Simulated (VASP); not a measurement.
Set up this calculation in VASP 6.6.1, as the native input.

| Property | Result |
| --- | --- |
| Task | single point |
| Functional | PBE |
| Potentials or basis | VASP PAW PBE potentials, release 64 (Ti_sv, B_h) |
| Cutoff | 1230 eV |
| k mesh | 10 × 10 × 8 |
| Occupations | fermi-dirac, width 0.05 eV |
| Spin | no spin polarisation |
| Hubbard terms | Ti d U = 3.0 eV |
| Dipole correction | no |
| Further INCAR settings | ALGO = Normal; EDIFF = 1e-06; NBANDS = 16 |

The structure of TiB2 lies in POSCAR:

```
TiB2
1.0
    3.0349149640      0.0000000000      0.0000000000
   -1.5174574820      2.6283134572      0.0000000000
    0.0000000000      0.0000000000      3.2571110093
Ti B
1 2
Direct
    0.0000000000      0.0000000000      0.0000000000
    0.6666666667      0.3333333333      0.5000000000
    0.3333333333      0.6666666667      0.5000000000
```

The input as run:

INCAR

```
SYSTEM = TiB2
ALGO = Normal
EDIFF = 1E-6
ENCUT = 1230
GGA = PE
GGA_COMPAT = .False.
ISIF = 2
ISMEAR = -1
LASPH = .True.
LCHARG = .True.
LDAU = .True.
LDAUJ = 0 0
LDAUL = 2 -1
LDAUPRINT = 1
LDAUTYPE = 2
LDAUU = 3 0
LELF = .True.
LMAXMIX = 4
LREAL = .False.
LVHAR = .True.
LWAVE = .False.
NBANDS = 16
NELM = 200
PREC = Accurate
SIGMA = 0.05
```

KPOINTS

```
k-points
0
Gamma
  10 10 8
  0 0 0
```

Potentials or basis: VASP PAW PBE potentials, release 64 (Ti_sv, B_h).

Run with:

```bash
$ cat potpaw_PBE.64/Ti_sv/POTCAR potpaw_PBE.64/B_h/POTCAR > POTCAR
$ mpirun -np 1 vasp_std > vasp.out
```

It gave:

```
Pressure               : 3.4 GPa
Band gap on the k mesh : zero (bands 9 and 10 overlap by 0.48 eV)
```

Caveat: the cell stands under pressure; U without spin polarisation on a metal has little footing; the U is typed as a test and isn't derived for this compound.

Run time: 75 s on 1 thread of AMD EPYC 7R13 Processor (Zen 3) (shared host), peak memory 0.26 GiB.
